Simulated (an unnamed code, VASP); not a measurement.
W in VASP and in the unnamed code

```
W
1.0
     2.71471    0.00000    0.00000
    -0.90490    2.55945    0.00000
     0.00000    0.00000   24.86620
W
5
Direct
  0.00000 0.00000 0.32463
  0.50000 0.50000 0.41065
  0.00000 0.00000 0.50000
  0.50000 0.50000 0.58935
  0.00000 0.00000 0.67537
```

Alike in both runs: functional LDA; k mesh 16 × 16 × 1; occupations fermi-dirac, width 0.05 eV; no spin polarisation.

The unnamed code relaxed the structure, and its values are those at the end. VASP's run is a single point on that final structure, the one shown.

|  | VASP | unnamed code |
| --- | --- | --- |
| version | VASP 6.6.1 | unnamed code |
| potentials or method | VASP PAW LDA potentials, release 64 (W_sv) | PAW with the unnamed code's default frozen-core files, scalar-relativistic |
| plane-wave cutoff (eV) | 520 | 420 |
| valence electrons in the cell | 70 | 70 |

|  | VASP | unnamed code | unnamed code less VASP |
| --- | --- | --- | --- |
| rms of the force components (eV/Å) | 0.037 | 0.000 | -0.0365 |

LDA's correlation is that of Perdew and Zunger in VASP and of Perdew and Wang (1992) in the unnamed code. The unnamed code's warnings: stress scf threshold loose, xc potential rough in thin density.

Neither program's run includes spin-orbit coupling.

Time and hardware:

|  | VASP | unnamed code |
| --- | --- | --- |
| wall time | not given | 185 s |
| run on | 2 cores (one MPI rank each) | 2 threads |
| processor | AMD EPYC 9R45 (Zen 5) | Intel Xeon Platinum 8488C (Sapphire Rapids) |
| launch command | `mpirun -np 2 vasp_std > vasp.out` | `dft run input.yaml --threads 2 --pin off --max-ram 4096MiB --backend cpu --events-out ev --progress --plain --runs-dir out` |

Each run was timed once on a host shared with other jobs, which can slow it. The unnamed code's time covers its whole relaxation, of 8 steps. The unnamed code was a development build.
